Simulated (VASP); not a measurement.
# Ca3As (R-3m) in VASP: single point with PBE

Aim: the single point of Ca3As with PBE.

All numbers are computed with VASP 6.6.1; they aren't measurements. Logs are shortened: lines on timing, memory, paths and dates and some standing lists are left out, and cuts for length are marked.

## 1. The cell of the first run

It takes space group R-3m (No. 166, trigonal). The conventional cell has a = 9.257 Å, b = 9.257 Å, c = 10.223 Å, α = 90.00°, β = 90.00°, γ = 120.00°. Ca (site symmetry 2) has 5 Ca at 3.08 to 3.41 Å and 4 As at 3.34 to 3.75 Å within 4.1 Å. As (site symmetry 3m) has 12 Ca at 3.34 to 3.75 Å and 1 As at 4.26 Å within 4.4 Å.

The cell was generated, and may not be a known phase.

## 2. Single point, PBE

File INCAR:

```
SYSTEM = Ca3As
PREC     = Accurate       ! precision mode
ENCUT    = 500            ! plane-wave cutoff, eV
EDIFF    = 1E-6           ! SCF threshold, eV
ISMEAR   = 0              ! smearing method
SIGMA    = 0.2            ! smearing width, eV
LREAL    = .FALSE.        ! projectors in reciprocal space
LASPH    = .TRUE.         ! aspherical terms in the spheres
NELM     = 120            ! most SCF steps
ALGO     = Normal         ! electronic algorithm
ISIF     = 2              ! what is computed and relaxed
LWAVE    = .FALSE.        ! write WAVECAR
LCHARG   = .FALSE.        ! write CHGCAR
GGA      = PE             ! functional
NBANDS   = 45             ! bands
GGA_COMPAT= .FALSE.
```

File KPOINTS:

```
regular mesh
0
G
  3 3 3
  0 0 0
```

File POSCAR:

```
Ca3As
1.0
    4.6286345940      2.6723434288      3.4076792393
   -4.6286345940      2.6723434288      3.4076792393
    0.0000000000     -5.3446868577      3.4076792393
Ca As
6 2
Direct
    0.3326803127      0.6673196873      0.0000000000
    0.0000000000      0.3326803127      0.6673196873
    0.6673196873      0.0000000000      0.3326803127
    0.0000000000      0.6673196873      0.3326803127
    0.3326803127      0.0000000000      0.6673196873
    0.6673196873      0.3326803127      0.0000000000
    0.7914104321      0.7914104321      0.7914104321
    0.2085895679      0.2085895679      0.2085895679
```

Potentials or basis: VASP PAW PBE potentials, release 64 (Ca_sv, As).

Started as:

```sh
$ cat potpaw_PBE.64/Ca_sv/POTCAR potpaw_PBE.64/As/POTCAR > POTCAR
$ mpirun -np 1 vasp_std > vasp.out
```

OUTCAR:

```text
SYSTEM = Ca3As
   PREC = Accurate
   ENCUT = 500
   EDIFF = 1E-6
   ISMEAR = 0
   LREAL = .FALSE.
   LASPH = .TRUE.
   NELM = 120
   ISIF = 2
   GGA = PE

 ion  position               nearest neighbor table
   1  0.333  0.667  0.000-   4 3.08   5 3.08   6 3.10
   2  0.000  0.333  0.667-   5 3.08   6 3.08   4 3.10
   3  0.667  0.000  0.333-   4 3.08   6 3.08   5 3.10
   4  0.000  0.667  0.333-   3 3.08   1 3.08   2 3.10
   5  0.333  0.000  0.667-   2 3.08   1 3.08   3 3.10
   6  0.667  0.333  0.000-   2 3.08   3 3.08   1 3.10
   7  0.791  0.791  0.791-
   8  0.209  0.209  0.209-

  LATTYP: Found a trigonal (rhomboedric) cell.
 ALAT       =     6.3386083176
 COS(alpha) =    -0.0664683152

  Lattice vectors:

 A1 = (   4.6286345940,   2.6723434288,   3.4076792393)
 A2 = (  -4.6286345940,   2.6723434288,   3.4076792393)
 A3 = (   0.0000000000,  -5.3446868577,   3.4076792393)

Analysis of symmetry for initial positions (statically):
=====================================================================
 Subroutine PRICEL returns:
 Original cell was already a primitive cell.

 Routine SETGRP: Setting up the symmetry group for a
 trigonal (rhombohedral) supercell.

 Subroutine GETGRP returns: Found 12 space group operations
 (whereof 12 operations were pure point group operations)
 out of a pool of 12 trial point group operations.

The static configuration has the point symmetry D_3d.

Analysis of symmetry for dynamics (positions and initial velocities):
=====================================================================
 Subroutine PRICEL returns:
 Original cell was already a primitive cell.

 Routine SETGRP: Setting up the symmetry group for a
 trigonal (rhombohedral) supercell.

 Subroutine GETGRP returns: Found 12 space group operations
 (whereof 12 operations were pure point group operations)
 out of a pool of 12 trial point group operations.

The dynamic configuration has the point symmetry D_3d.

 Subroutine INISYM returns: Found 12 space group operations
 (whereof 12 operations are pure point group operations),
 and found     1 'primitive' translations

----------------------------------------------------------------------------------------

                                     Primitive cell

  volume of cell :     252.9037

  direct lattice vectors                    reciprocal lattice vectors
     4.628634594  2.672343429  3.407679239     0.108023217  0.062367234  0.097818283
    -4.628634594  2.672343429  3.407679239    -0.108023217  0.062367234  0.097818283
     0.000000000 -5.344686858  3.407679239     0.000000000 -0.124734467  0.097818283

  length of vectors
     6.338608318  6.338608318  6.338608318     0.158515311  0.158515311  0.158515311

  position of ions in fractional coordinates (direct lattice)
     0.332680313  0.667319687  0.000000000
     0.000000000  0.332680313  0.667319687
     0.667319687  0.000000000  0.332680313
     0.000000000  0.667319687  0.332680313
     0.332680313  0.000000000  0.667319687
     0.667319687  0.332680313  0.000000000
     0.791410432  0.791410432  0.791410432
     0.208589568  0.208589568  0.208589568

  ion indices of the primitive-cell ions
   primitive index   ion index
                 1           1
                 2           2
                 3           3
                 4           4
                 5           5
                 6           6
                 7           7
                 8           8

----------------------------------------------------------------------------------------

 KPOINTS: regular mesh

Automatic generation of k-mesh.
 Grid dimensions read from file:
 generate k-points for:    3    3    3

 Generating k-lattice:

  Cartesian coordinates                     Fractional coordinates (reciprocal lattice)
     0.036007739  0.020789078  0.032606094     0.333333333  0.000000000  0.000000000
    -0.036007739  0.020789078  0.032606094     0.000000000  0.333333333  0.000000000
     0.000000000 -0.041578156  0.032606094     0.000000000  0.000000000  0.333333333

  Length of vectors
     0.052838437  0.052838437  0.052838437

  Shift w.r.t. Gamma in fractional coordinates (k-lattice)
     0.000000000  0.000000000  0.000000000

 Subroutine IBZKPT returns following result:
 ===========================================

 Found      6 irreducible k-points:

 Following reciprocal coordinates:
            Coordinates               Weight
  0.000000  0.000000  0.000000      1.000000
  0.333333  0.000000  0.000000      6.000000
  0.333333  0.333333  0.000000      6.000000
 -0.333333  0.333333  0.000000      6.000000
  0.333333  0.333333  0.333333      2.000000
 -0.333333  0.333333  0.333333      6.000000
   k-points           NKPTS =      6   k-points in BZ     NKDIM =      6   number of bands    NBANDS=     45
   number of dos      NEDOS =    301   number of ions     NIONS =      8
   total plane-waves  NPLWV = 110592
   dimension x,y,z NGX =    48 NGY =   48 NGZ =   48
   dimension x,y,z NGXF=    96 NGYF=   96 NGZF=   96
   ions per type =               6   2
   NGX,Y,Z   is equivalent  to a cutoff of  12.59, 12.59, 12.59 a.u.
   NGXF,Y,Z  is equivalent  to a cutoff of  25.18, 25.18, 25.18 a.u.
 SYSTEM =  Ca3As
   PREC   = accura    normal or accurate (medium, high low for compatibility)
   ISTART =      0    job   : 0-new  1-cont  2-samecut
   ICHARG =      2    charge: 1-file 2-atom 10-const
   ISPIN  =      1    spin polarized calculation?
   LNONCOLLINEAR =      F non collinear calculations
   LSORBIT =      F    spin-orbit coupling
   LASPH  =      T    aspherical Exc in radial PAW
   ENCUT  =  500.0 eV  36.75 Ry    6.06 a.u.  11.56 11.56 11.56*2*pi/ulx,y,z
   NELM   =    120;   NELMIN=  2; NELMDL= -5     # of ELM steps
   EDIFF  = 0.1E-05   stopping-criterion for ELM
   LREAL  =      F    real-space projection
   EDIFFG = 0.1E-04   stopping-criterion for IOM
   NSW    =      0    number of steps for IOM
   IBRION =     -1    ionic relax: 0-MD 1-quasi-New 2-CG
   NFREE  =      0    steps in history (QN), initial steepest desc. (CG)
   ISIF   =      2    stress and relaxation
   ISYM   =      2    0-nonsym 1-usesym 2-fastsym
   POTIM  = 0.5000    time-step for ionic-motion
   TEBEG  =    0.0;   TEEND  =   0.0 temperature during run
   PSTRESS=    0.0 pullay stress
   NELECT =      70.0000    total number of electrons
   NUPDOWN=      -1.0000    fix difference up-down
   EMIN   =  10.00;   EMAX   =-10.00  energy-range for DOS
   EFERMI =   0.00;   METHOD = LEGACY
   ISMEAR =     0;   SIGMA  =   0.20  broadening in eV -4-tet -1-fermi 0-gaus
   EFERMI_NEDOS =   21; number of points for ismear=-14 and -15
   IALGO  =     38    algorithm
   IMIX   =      4    mixing-type and parameters
     AMIX     =   0.40;   BMIX     =  1.00
     AMIX_MAG =   1.60;   BMIX_MAG =  1.00
  volume/ion in A,a.u.               =      31.61       213.33
  Fermi-wavevector in a.u.,A,eV,Ry     =   1.066897  2.016143 15.487091  1.138269
  Thomas-Fermi vector in A             =   2.202496
   LORBIT       =      0    0 simple, 1 ext, 2 COOP (PROOUT), +10 PAW based schemes
   GGA     = PE    functional components
   LHFCALC =     F    Hartree Fock is set to
   AEXX    =    0.0000 exact exchange contribution
   IVDW    =     0    specifies the selected vdW correction
   LEPSILON=     F    determine dielectric tensor
   LRPA    =     F    only Hartree local field effects (RPA)
 non-spin polarized calculation
 Gauss-broadening in eV      SIGMA  =   0.20
  energy-cutoff  :      500.00
  volume of cell :      252.90
 maximum number of plane-waves:      6469
 NGX is ok and might be reduce to    48
   NGX = 23   NGY = 23   NGZ = 23

 number of electron      69.9999987 magnetization

 Free energy of the ion-electron system (eV)
  ---------------------------------------------------
  ext. energy  EPLUGINS =         0.00000000
  ---------------------------------------------------
  free energy    TOTEN  =       -20.00526946 eV

  energy without entropy =      -19.89863554  energy(sigma->0) =      -19.95195250

 E-fermi :   3.2066     XC(G=0):  -8.5653

 val. band max:        3.1126455887   @ k =   0.3333   0.3333   0.3333
 cond. band min:       3.2355557267   @ k =   0.0000   0.0000   0.0000
 fundamental gap:      0.1229101380
 Fermi energy:         3.2066301064

 k-point     1 :       0.0000    0.0000    0.0000
  band No.  band energies     occupation
      1     -38.9584      2.00000
      2     -38.8799      2.00000
      3     -38.8799      2.00000
      4     -38.8767      2.00000
      5     -38.8767      2.00000
      6     -38.8363      2.00000
[... 37 lines left out ...]
     44       4.4891      0.00000
     45       4.5216      0.00000

 k-point     2 :       0.3333    0.0000    0.0000
  band No.  band energies     occupation
      1     -38.9458      2.00000
      2     -38.9141      2.00000
      3     -38.8901      2.00000
      4     -38.8597      2.00000
      5     -38.8550      2.00000
      6     -38.8430      2.00000
[... 37 lines left out ...]
     44       4.4257      0.00000
     45       4.6726      0.00000

 k-point     3 :       0.3333    0.3333    0.0000
  band No.  band energies     occupation
      1     -38.9379      2.00000
      2     -38.9125      2.00000
      3     -38.8994      2.00000
      4     -38.8767      2.00000
      5     -38.8457      2.00000
      6     -38.8357      2.00000
[... 37 lines left out ...]
     44       4.6349      0.00000
     45       4.9772      0.00000

 k-point     4 :      -0.3333    0.3333    0.0000
  band No.  band energies     occupation
      1     -38.9328      2.00000
      2     -38.9133      2.00000
      3     -38.9124      2.00000
      4     -38.8623      2.00000
      5     -38.8439      2.00000
      6     -38.8430      2.00000
[... 37 lines left out ...]
     44       4.5402      0.00000
     45       4.7484      0.00000

 k-point     5 :       0.3333    0.3333    0.3333
  band No.  band energies     occupation
      1     -38.9380      2.00000
      2     -38.8978      2.00000
      3     -38.8978      2.00000
      4     -38.8782      2.00000
      5     -38.8782      2.00000
      6     -38.8179      2.00000
[... 37 lines left out ...]
     44       4.6814      0.00000
     45       4.6822      0.00000

 k-point     6 :      -0.3333    0.3333    0.3333
  band No.  band energies     occupation
      1     -38.9230      2.00000
      2     -38.9217      2.00000
      3     -38.9048      2.00000
      4     -38.8692      2.00000
      5     -38.8672      2.00000
      6     -38.8219      2.00000
[... 37 lines left out ...]
     44       4.5813      0.00000
     45       4.6958      0.00000

------------------------ aborting loop because EDIFF is reached ----------------------------------------

  FORCE on cell =-STRESS in cart. coord.  units (eV):
  Direction    XX          YY          ZZ          XY          YZ          ZX
  --------------------------------------------------------------------------------------
  -------------------------------------------------------------------------------------
  Total        0.9110855      0.9110855     -0.2237515      0.0000000      0.0000000      0.0000000
  in kB        5.7718439      5.7718439     -1.4174945      0.0000000      0.0000000      0.0000000
  external PRESSURE =       3.3753978 kB  Pullay stress =       0.0000000 kB

 VOLUME and BASIS-vectors are now :
 -----------------------------------------------------------------------------
  energy-cutoff  :      500.00
  volume of cell :      252.90
      direct lattice vectors                 reciprocal lattice vectors
     4.628634594  2.672343429  3.407679239     0.108023217  0.062367234  0.097818283
    -4.628634594  2.672343429  3.407679239    -0.108023217  0.062367234  0.097818283
     0.000000000 -5.344686858  3.407679239     0.000000000 -0.124734467  0.097818283

 POSITION                                       TOTAL-FORCE (eV/Angst)
 -----------------------------------------------------------------------------------
     -1.54892      2.67234      3.40768         0.009703     -0.000000      0.000000
     -1.53986     -2.67758      3.40768        -0.004851      0.008403      0.000000
      3.08878      0.00524      3.40768        -0.004851     -0.008403      0.000000
     -3.08878      0.00524      3.40768         0.004851     -0.008403      0.000000
      1.53986     -2.67758      3.40768         0.004851      0.008403      0.000000
      1.54892      2.67234      3.40768        -0.009703     -0.000000      0.000000
      0.00000     -0.00000      8.09062         0.000000     -0.000000      0.074633
      0.00000     -0.00000      2.13242         0.000000      0.000000     -0.074633
 -----------------------------------------------------------------------------------
    total drift:                               -0.000000     -0.000000      0.000000

  FREE ENERGIE OF THE ION-ELECTRON SYSTEM (eV)
  ---------------------------------------------------
  free  energy   TOTEN  =       -20.0052694555 eV

  energy  without entropy=      -19.8986355391  energy(sigma->0) =      -19.95195250
```

It took 54 s on 1 thread of Intel Xeon 8481C, shared host; peak memory 0.34 GiB.

What came out:

```
Free energy            : -20.0053 eV
Pressure               : 0.3 GPa
Largest force          : 0.075 eV/Å
Band gap on the k mesh : zero (bands 35 and 36 overlap by 0.16 eV)
```

Forces on the atoms (eV/Å):
```
Ca   0.010  0.000  0.000
Ca  -0.005  0.008  0.000
Ca  -0.005 -0.008  0.000
Ca   0.005 -0.008  0.000
Ca   0.005  0.008  0.000
Ca  -0.010  0.000  0.000
As   0.000  0.000  0.075
As   0.000  0.000 -0.075
```

Stress tensor (GPa, compression positive):
```
 0.58  0.00  0.00
 0.00  0.58  0.00
 0.00  0.00 -0.14
```

The gap in the log of VASP goes by the Fermi energy; the results here count the filled bands.